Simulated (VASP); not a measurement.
# Al (Fm-3m) in VASP: single point with LDA

Aim: the single point of Al with LDA.

Program: VASP 6.6.1. These are calculated values, not measurements. Logs are shortened: lines on timing, memory, paths and dates and some standing lists are left out, and cuts for length are marked.

### Step 1. The cell of the first run

Symmetry: Fm-3m, No. 225, cubic system. Conventional cell: a = 3.984 Å, b = 3.984 Å, c = 3.984 Å, α = 90.00°, β = 90.00°, γ = 90.00°. Al (site symmetry m-3m) has 12 Al at 2.82 Å within 3.7 Å.

### Step 2. Single point, LDA

File INCAR:

```
ALGO = Normal
EDIFF = 1E-6
ENCUT = 500
GGA_COMPAT = False
ISIF = 2
ISMEAR = 0
LASPH = True
LCHARG = True
LELF = True
LREAL = False
LVHAR = True
LWAVE = False
NBANDS = 8
NELM = 120
PREC = Accurate
SIGMA = 0.1
```

File KPOINTS:

```
k-points
0
Gamma
  18 18 18
```

File POSCAR:

```
Al
1.0
    0.0000000000      1.9917798379      1.9917798379
    1.9917798379      0.0000000000      1.9917798379
    1.9917798379      1.9917798379      0.0000000000
Al
1
Direct
    0.0000000000      0.0000000000      0.0000000000
```

Potentials or basis: VASP PAW LDA potentials, release 64 (Al).

Started as:

```sh
> cat potpaw_LDA.64/Al/POTCAR > POTCAR
> mpirun -np 1 vasp_std > vasp.out
```

OUTCAR:

```text
EDIFF = 1E-6
   ENCUT = 500
   ISIF = 2
   ISMEAR = 0
   LASPH = True
   LREAL = False
   NELM = 120
   PREC = Accurate

 ion  position               nearest neighbor table
   1  0.000  0.000  0.000-

  LATTYP: Found a face centered cubic cell.
 ALAT       =     3.9835596758

  Lattice vectors:

 A1 = (   0.0000000000,   1.9917798379,   1.9917798379)
 A2 = (   1.9917798379,   0.0000000000,   1.9917798379)
 A3 = (   1.9917798379,   1.9917798379,   0.0000000000)

Analysis of symmetry for initial positions (statically):
=====================================================================
 Subroutine PRICEL returns:
 Original cell was already a primitive cell.

 Routine SETGRP: Setting up the symmetry group for a
 face centered cubic supercell.

 Subroutine GETGRP returns: Found 48 space group operations
 (whereof 48 operations were pure point group operations)
 out of a pool of 48 trial point group operations.

The static configuration has the point symmetry O_h .

Analysis of symmetry for dynamics (positions and initial velocities):
=====================================================================
 Subroutine PRICEL returns:
 Original cell was already a primitive cell.

 Routine SETGRP: Setting up the symmetry group for a
 face centered cubic supercell.

 Subroutine GETGRP returns: Found 48 space group operations
 (whereof 48 operations were pure point group operations)
 out of a pool of 48 trial point group operations.

The dynamic configuration has the point symmetry O_h .

 Subroutine INISYM returns: Found 48 space group operations
 (whereof 48 operations are pure point group operations),
 and found     1 'primitive' translations

----------------------------------------------------------------------------------------

                                     Primitive cell

  volume of cell :      15.8035

  direct lattice vectors                    reciprocal lattice vectors
     0.000000000  1.991779838  1.991779838    -0.251031761  0.251031761  0.251031761
     1.991779838  0.000000000  1.991779838     0.251031761 -0.251031761  0.251031761
     1.991779838  1.991779838  0.000000000     0.251031761  0.251031761 -0.251031761

  length of vectors
     2.816802060  2.816802060  2.816802060     0.434799764  0.434799764  0.434799764

  position of ions in fractional coordinates (direct lattice)
     0.000000000  0.000000000  0.000000000

  ion indices of the primitive-cell ions
   primitive index   ion index
                 1           1

----------------------------------------------------------------------------------------

 KPOINTS: k-points

Automatic generation of k-mesh.
 Grid dimensions read from file:
 generate k-points for:   18   18   18

 Generating k-lattice:

  Cartesian coordinates                     Fractional coordinates (reciprocal lattice)
    -0.013946209  0.013946209  0.013946209     0.055555556  0.000000000  0.000000000
     0.013946209 -0.013946209  0.013946209     0.000000000  0.055555556  0.000000000
     0.013946209  0.013946209 -0.013946209     0.000000000  0.000000000  0.055555556

  Length of vectors
     0.024155542  0.024155542  0.024155542

  Shift w.r.t. Gamma in fractional coordinates (k-lattice)
     0.000000000  0.000000000  0.000000000

 Subroutine IBZKPT returns following result:
 ===========================================

 Found    195 irreducible k-points:

 Following reciprocal coordinates:
            Coordinates               Weight
  0.000000  0.000000  0.000000      1.000000
  0.055556  0.000000  0.000000      8.000000
  0.111111  0.000000  0.000000      8.000000
  0.166667  0.000000  0.000000      8.000000
  0.222222  0.000000  0.000000      8.000000
  0.277778  0.000000  0.000000      8.000000
[... 16 lines left out ...]
 -0.277778  0.055556  0.000000     24.000000
 -0.222222  0.055556  0.000000     24.000000
 [... further k-points ...]
   k-points           NKPTS =    195   k-points in BZ     NKDIM =    195   number of bands    NBANDS=      8
   number of dos      NEDOS =    301   number of ions     NIONS =      1
   total plane-waves  NPLWV =  13824
   dimension x,y,z NGX =    24 NGY =   24 NGZ =   24
   dimension x,y,z NGXF=    48 NGYF=   48 NGZF=   48
   ions per type =               1
   NGX,Y,Z   is equivalent  to a cutoff of  14.16, 14.16, 14.16 a.u.
   NGXF,Y,Z  is equivalent  to a cutoff of  28.33, 28.33, 28.33 a.u.
 SYSTEM =  unknown system
   PREC   = accura    normal or accurate (medium, high low for compatibility)
   ISTART =      0    job   : 0-new  1-cont  2-samecut
   ICHARG =      2    charge: 1-file 2-atom 10-const
   ISPIN  =      1    spin polarized calculation?
   LNONCOLLINEAR =      F non collinear calculations
   LSORBIT =      F    spin-orbit coupling
   LASPH  =      T    aspherical Exc in radial PAW
   ENCUT  =  500.0 eV  36.75 Ry    6.06 a.u.   5.14  5.14  5.14*2*pi/ulx,y,z
   NELM   =    120;   NELMIN=  2; NELMDL= -5     # of ELM steps
   EDIFF  = 0.1E-05   stopping-criterion for ELM
   LREAL  =      F    real-space projection
   EDIFFG = 0.1E-04   stopping-criterion for IOM
   NSW    =      0    number of steps for IOM
   IBRION =     -1    ionic relax: 0-MD 1-quasi-New 2-CG
   NFREE  =      0    steps in history (QN), initial steepest desc. (CG)
   ISIF   =      2    stress and relaxation
   ISYM   =      2    0-nonsym 1-usesym 2-fastsym
   POTIM  = 0.5000    time-step for ionic-motion
   TEBEG  =    0.0;   TEEND  =   0.0 temperature during run
   PSTRESS=    0.0 pullay stress
   NELECT =       3.0000    total number of electrons
   NUPDOWN=      -1.0000    fix difference up-down
   EMIN   =  10.00;   EMAX   =-10.00  energy-range for DOS
   EFERMI =   0.00;   METHOD = LEGACY
   ISMEAR =     0;   SIGMA  =   0.10  broadening in eV -4-tet -1-fermi 0-gaus
   EFERMI_NEDOS =   21; number of points for ismear=-14 and -15
   IALGO  =     38    algorithm
   IMIX   =      4    mixing-type and parameters
     AMIX     =   0.40;   BMIX     =  1.00
     AMIX_MAG =   1.60;   BMIX_MAG =  1.00
  volume/ion in A,a.u.               =      15.80       106.65
  Fermi-wavevector in a.u.,A,eV,Ry     =   0.940872  1.777990 12.044425  0.885240
  Thomas-Fermi vector in A             =   2.068327
   LORBIT       =      0    0 simple, 1 ext, 2 COOP (PROOUT), +10 PAW based schemes
   GGA     = CA    functional components
   LHFCALC =     F    Hartree Fock is set to
   AEXX    =    0.0000 exact exchange contribution
   IVDW    =     0    specifies the selected vdW correction
   LEPSILON=     F    determine dielectric tensor
   LRPA    =     F    only Hartree local field effects (RPA)
 non-spin polarized calculation
 Gauss-broadening in eV      SIGMA  =   0.10
  energy-cutoff  :      500.00
  volume of cell :       15.80
 maximum number of plane-waves:       412
 NGX is ok and might be reduce to    24

 number of electron       3.0000000 magnetization

 Free energy of the ion-electron system (eV)
  ---------------------------------------------------
  ext. energy  EPLUGINS =         0.00000000
  ---------------------------------------------------
  free energy    TOTEN  =        -4.19015828 eV

  energy without entropy =       -4.18717028  energy(sigma->0) =       -4.18866428

 E-fermi :   8.2376     XC(G=0): -10.5042

 val. band max:        8.2194554195   @ k =  -0.2778   0.2778   0.0556
 cond. band min:       8.2445440760   @ k =  -0.4444   0.3333   0.1111
 fundamental gap:      0.0250886565
 Fermi energy:         8.2375984348

 k-point     1 :       0.0000    0.0000    0.0000
  band No.  band energies     occupation
      1      -3.1542      2.00000
      2      21.0527      0.00000
      3      21.0527      0.00000
      4      21.0527      0.00000
      5      22.7083      0.00000
      6      22.7083      0.00000
      7      22.7083      0.00000
      8      25.1751      0.00000

 k-point     2 :       0.0556    0.0000    0.0000
  band No.  band energies     occupation
      1      -3.0681      2.00000
      2      19.5498      0.00000
      3      20.7588      0.00000
      4      20.7588      0.00000
      5      23.1353      0.00000
      6      23.1353      0.00000
      7      23.2800      0.00000
      8      26.0522      0.00000

 k-point     3 :       0.1111    0.0000    0.0000
  band No.  band energies     occupation
      1      -2.8100      2.00000
      2      17.2979      0.00000
      3      20.2580      0.00000
      4      20.2580      0.00000
      5      23.3639      0.00000
      6      24.0043      0.00000
      7      24.0043      0.00000
      8      26.4605      0.00000

 k-point     4 :       0.1667    0.0000    0.0000
  band No.  band energies     occupation
      1      -2.3810      2.00000
      2      15.0213      0.00000
      3      19.8148      0.00000
      4      19.8148      0.00000
      5      23.2088      0.00000
      6      24.5956      0.00000
      7      24.5956      0.00000
      8      25.8307      0.00000

 k-point     5 :       0.2222    0.0000    0.0000
  band No.  band energies     occupation
      1      -1.7827      2.00000
      2      12.8185      0.00000
      3      19.4876      0.00000
      4      19.4876      0.00000
      5      23.0409      0.00000
      6      23.7930      0.00000
      7      23.7930      0.00000
      8      26.8010      0.00000

 k-point     6 :       0.2778    0.0000    0.0000
  band No.  band energies     occupation
      1      -1.0174      2.00000
      2      10.7231      0.00000
      3      19.2922      0.00000
      4      19.2922      0.00000
      5      22.7848      0.00000
      6      22.7848      0.00000
      7      22.9439      0.00000
      8      27.0000      0.00000

 k-point     7 :       0.3333    0.0000    0.0000
  band No.  band energies     occupation
      1      -0.0878      2.00000
      2       8.7514      0.00000
      3      19.2347      0.00000
      4      19.2347      0.00000
      5      21.8669      0.00000
      6      21.8669      0.00000
      7      22.9600      0.00000
      8      26.0446      0.00000

 k-point     8 :       0.3889    0.0000    0.0000
  band No.  band energies     occupation
      1       1.0026      2.00000
      2       6.9136      2.00000
      3      19.3177      0.00000
      4      19.3177      0.00000
      5      21.0763      0.00000
      6      21.0763      0.00000
      7      23.1113      0.00000
      8      25.1902      0.00000

 k-point     9 :       0.4444    0.0000    0.0000
  band No.  band energies     occupation
      1       2.2489      2.00000
      2       5.2179      2.00000
      3      19.5424      0.00000
      4      19.5424      0.00000
      5      20.4240      0.00000
      6      20.4240      0.00000
      7      23.4072      0.00000
      8      24.4606      0.00000

 k-point    10 :       0.5000    0.0000    0.0000
  band No.  band energies     occupation
      1       3.5240      2.00000
      2       3.7928      2.00000
      3      19.8792      0.00000
      4      19.8792      0.00000
      5      19.9442      0.00000
      6      19.9442      0.00000
      7      23.7852      0.00000
      8      23.9361      0.00000
[... 78 lines left out ...]
 k-point    18 :       0.4444    0.0556    0.0000
  band No.  band energies     occupation
      1       1.8903      2.00000
      2       5.8379      2.00000
      3      18.3412      0.00000
      4      18.9396      0.00000
      5      19.8005      0.00000
      6      21.8642      0.00000
      7      24.2373      0.00000
      8      25.2883      0.00000

 k-point    19 :       0.5000    0.0556    0.0000
  band No.  band energies     occupation
      1       3.2281      2.00000
      2       4.2506      2.00000
      3      18.3739      0.00000
      4      18.6616      0.00000
      5      20.1318      0.00000
      6      21.3088      0.00000
      7      24.5667      0.00000
      8      24.7165      0.00000

 k-point    20 :      -0.4444    0.0556    0.0000
  band No.  band energies     occupation
      1       2.7697      2.00000
      2       4.7588      2.00000
      3      17.9513      0.00000
      4      19.1267      0.00000
      5      20.6112      0.00000
      6      20.8936      0.00000
      7      24.1657      0.00000
      8      25.1540      0.00000

 k-point    21 :      -0.3889    0.0556    0.0000
  band No.  band energies     occupation
      1       1.4750      2.00000
      2       6.4024      2.00000
      3      17.6752      0.00000
      4      19.7358      0.00000
      5      20.6198      0.00000
      6      21.2337      0.00000
      7      23.8256      0.00000
      8      25.8078      0.00000

 k-point    22 :      -0.3333    0.0556    0.0000
  band No.  band energies     occupation
      1       0.3326      2.00000
      2       8.1916      1.48436
      3      17.5461      0.00000
      4      20.4486      0.00000
      5      20.5253      0.00000
      6      21.9932      0.00000
      7      23.6281      0.00000
      8      26.5749      0.00000

 k-point    23 :      -0.2778    0.0556    0.0000
  band No.  band energies     occupation
      1      -0.6504      2.00000
      2      10.1160      0.00000
      3      17.5638      0.00000
      4      20.4853      0.00000
      5      21.3819      0.00000
      6      22.8735      0.00000
      7      23.5725      0.00000
      8      27.3797      0.00000

 k-point    24 :      -0.2222    0.0556    0.0000
  band No.  band energies     occupation
      1      -1.4704      2.00000
      2      12.1650      0.00000
      3      17.7278      0.00000
      4      20.6217      0.00000
      5      22.3911      0.00000
      6      23.5558      0.00000
      7      23.9371      0.00000
      8      26.1657      0.00000

 [... further k-points ...]

------------------------ aborting loop because EDIFF is reached ----------------------------------------

  FORCE on cell =-STRESS in cart. coord.  units (eV):
  Direction    XX          YY          ZZ          XY          YZ          ZX
  --------------------------------------------------------------------------------------
  -------------------------------------------------------------------------------------
  Total        0.0072404      0.0072404      0.0072404      0.0000000     -0.0000000     -0.0000000
  in kB        0.7340387      0.7340387      0.7340387      0.0000000     -0.0000000     -0.0000000
  external PRESSURE =       0.7340387 kB  Pullay stress =       0.0000000 kB

 VOLUME and BASIS-vectors are now :
 -----------------------------------------------------------------------------
  energy-cutoff  :      500.00
  volume of cell :       15.80
      direct lattice vectors                 reciprocal lattice vectors
     0.000000000  1.991779838  1.991779838    -0.251031761  0.251031761  0.251031761
     1.991779838  0.000000000  1.991779838     0.251031761 -0.251031761  0.251031761
     1.991779838  1.991779838  0.000000000     0.251031761  0.251031761 -0.251031761

 POSITION                                       TOTAL-FORCE (eV/Angst)
 -----------------------------------------------------------------------------------
      0.00000      0.00000      0.00000        -0.000000     -0.000000      0.000000
 -----------------------------------------------------------------------------------
    total drift:                               -0.000000     -0.000000     -0.000000

  FREE ENERGIE OF THE ION-ELECTRON SYSTEM (eV)
  ---------------------------------------------------
  free  energy   TOTEN  =        -4.1901582751 eV

  energy  without entropy=       -4.1871702808  energy(sigma->0) =       -4.18866428
```

Wall time 11 s (1 thread of Intel Xeon 8481C, shared host); peak memory 0.13 GiB.

What came out:

| Item | Value |
| --- | --- |
| Free energy | -4.1902 eV |
| Pressure | 0.1 GPa |
| Band gap on the k mesh | zero (an odd number of electrons rules out a gap without spin polarisation) |

The gap in the log of VASP goes by the Fermi energy; the results here count the filled bands.